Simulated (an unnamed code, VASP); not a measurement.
## Be2H3O in VASP and in the unnamed code

```
Be H O
1.0
     2.60156    0.00000    0.00000
    -1.30078    2.25301    0.00000
     0.00000    0.00000   20.88542
Be H O
4 6 2
Direct
  0.66667 0.33333 0.82937
  0.00000 0.00000 0.61947
  0.33333 0.66667 0.17063
  0.00000 0.00000 0.38053
  0.00000 0.00000 0.01782
  0.00000 0.00000 0.98218
  0.66667 0.33333 0.65792
  0.33333 0.66667 0.58100
  0.33333 0.66667 0.34208
  0.66667 0.33333 0.41900
  0.33333 0.66667 0.82937
  0.66667 0.33333 0.17063
```

Alike in both runs: task single point; functional r2SCAN; k mesh 12 × 12 × 2; occupations gaussian, width 0.02 eV; no spin polarisation.

|  | VASP | unnamed code |
| --- | --- | --- |
| version | VASP 6.6.1 | unnamed code |
| potentials or method | VASP PAW PBE potentials, release 64 (Be, H, O) | scalar-relativistic, plane waves, PAW |
| plane-wave cutoff (eV) | 660 | 500 |
| valence electrons in the cell | 26 | 26 |

VASP gave:

- gap on the k mesh at the Fermi level (eV): 4.79
- least direct gap on the mesh (eV): 4.98
- pressure (GPa): -1.7
- traceless stress, the component that is largest in VASP (GPa): 0.52
- rms of the force components (eV/Å): 0.063

Task: Which values does the unnamed code return?

Result: gap on the k mesh at the Fermi level (eV): 4.80; least direct gap on the mesh (eV): 4.98; pressure (GPa): -1.5; traceless stress, the component that is largest in VASP (GPa): 0.40; rms of the force components (eV/Å): 0.063.

VASP's potentials were made for PBE, not for r2SCAN. Atom by atom the forces differ by 0.000 eV/Å (rms over components). With one functional, cell and mesh, what is left measures potentials, basis and numerics.

Time and hardware:

|  | VASP | unnamed code |
| --- | --- | --- |
| wall time | not given | 6.3 s |
| run on | 1 core | 1 thread |
| processor | Intel Xeon 8259CL | AMD EPYC 9R45 (Zen 5) |
| launch command | `mpirun -np 1 vasp_std > vasp.out` | `dft run input.yaml --threads 1 --pin off --max-ram 2560MiB --backend cpu --events-out ev --progress --plain --runs-dir out` |

Each run was timed once on a host shared with other jobs, which can slow it. A time includes anything else that the run computed. The unnamed code was a development build. These times show the scale of the cost.
